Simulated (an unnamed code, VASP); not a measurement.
# One calculation of ZrS2, two programs

```xyz
3
Lattice="3.6009 0.0000 0.0000 -1.8005 3.1185 0.0000 0.0000 0.0000 5.7397" Properties=species:S:1:pos:R:3 pbc="T T T"
Zr    0.0000    0.0000    0.0000
S     0.0000    2.0790    1.4701
S     1.8005    1.0395    4.2696
```

Change from the starting cell: hydrostatic strain -2.0%.

Alike in both runs: task single point; functional HSE06; k mesh 6 × 6 × 4; no spin polarisation.

|  | VASP | unnamed code |
| --- | --- | --- |
| version | VASP 6.6.1 | unnamed code |
| potentials or method | VASP PAW PBE potentials, release 64 (Zr_sv, S) | plane waves, PAW |
| plane-wave cutoff (eV) | 400 | 420 |
| occupations | gaussian, width 0.01 eV | fixed |
| valence electrons in the cell | 24 | 24 |

VASP gave:

| Property | Result |
| --- | --- |
| gap on the k mesh at the Fermi level (eV) | 1.38 |
| pressure (GPa) | 3.1 |
| traceless stress, the component that is largest in VASP (GPa) | -1.32 |
| rms of the force components (eV/Å) | 0.089 |

Q: Which values does the unnamed code return?

A: gap on the k mesh at the Fermi level (eV): 1.38; pressure (GPa): 3.2; traceless stress, the component that is largest in VASP (GPa): -1.37; rms of the force components (eV/Å): 0.091.

Atom by atom the forces differ by 0.002 eV/Å (rms over components). The unnamed code's warnings: stress exchange threshold loose, stress scf threshold loose.

Run times:

- unnamed code: 21 s of wall time on 1 NVIDIA H100 GPU, with 2 threads of an AMD EPYC 7R13 (Zen 3).

Each time is that of a single run on a host shared with other jobs, which can slow it. A time includes anything else that the run computed. The unnamed code was a development build. These times show the scale of the cost.
